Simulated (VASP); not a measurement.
Here is a VASP 6.6.1 calculation.

INCAR

```
PREC = Accurate
ENCUT = 600
EDIFF = 1E-7
ISMEAR = 0
SIGMA = 0.02
LREAL = F
LASPH = T
NELM = 120
ALGO = Normal
ISIF = 3
LWAVE = F
LCHARG = F
GGA = PE
IVDW = 12
IBRION = 2
NSW = 50
EDIFFG = -0.003
PSTRESS = 125.0
GGA_COMPAT = F
NELMIN = 4
```

The input KPOINTS:

```
Automatic mesh
0
Gamma
  12 12 4
```

Contents of POSCAR:

```
BN
1.0
    2.4935924625      0.0000000000      0.0000000000
   -1.2467962313      2.1595144192      0.0000000000
    0.0000000000      0.0000000000      5.5934951398
B N
2 2
Direct
    0.3333333333      0.6666666667      0.2500000000
    0.6666666667      0.3333333333      0.7500000000
    0.3333333333      0.6666666667      0.7500000000
    0.6666666667      0.3333333333      0.2500000000
```

Potentials or basis: VASP PAW PBE potentials, release 64 (B, N).

Launch:

```bash
$ cat potpaw_PBE.64/B/POTCAR potpaw_PBE.64/N/POTCAR > POTCAR
$ mpirun -np 1 vasp_std > vasp.out
```

**Question.** Estimate the relaxed cell.

**Answer.** a = 2.484 Å, b = 2.484 Å, c = 5.555 Å, α = 90.00°, β = 90.00°, γ = 120.00°.

**Question.** Estimate the relaxed volume.

**Answer.** 7.42 Å³/atom.

Final structure:
```yaml
crystal:
  lattice:
    - [2.48372, 0.00000, 0.00000]
    - [-1.24186, 2.15097, 0.00000]
    - [0.00000, 0.00000, 5.55532]
  atoms:
    - { symbol: B, position: [0.33333, 0.66667, 0.25000] }
    - { symbol: B, position: [0.66667, 0.33333, 0.75000] }
    - { symbol: N, position: [0.33333, 0.66667, 0.75000] }
    - { symbol: N, position: [0.66667, 0.33333, 0.25000] }
```

Caveat: the cell is relaxed towards a set pressure, so the run minimises the enthalpy, not the energy.

Time and hardware: the PBE+D3(BJ) cell relaxation behind this (4 atoms in its input) took 86 s of wall time on one MPI rank of Intel Xeon 8481C. The host was shared with other jobs.
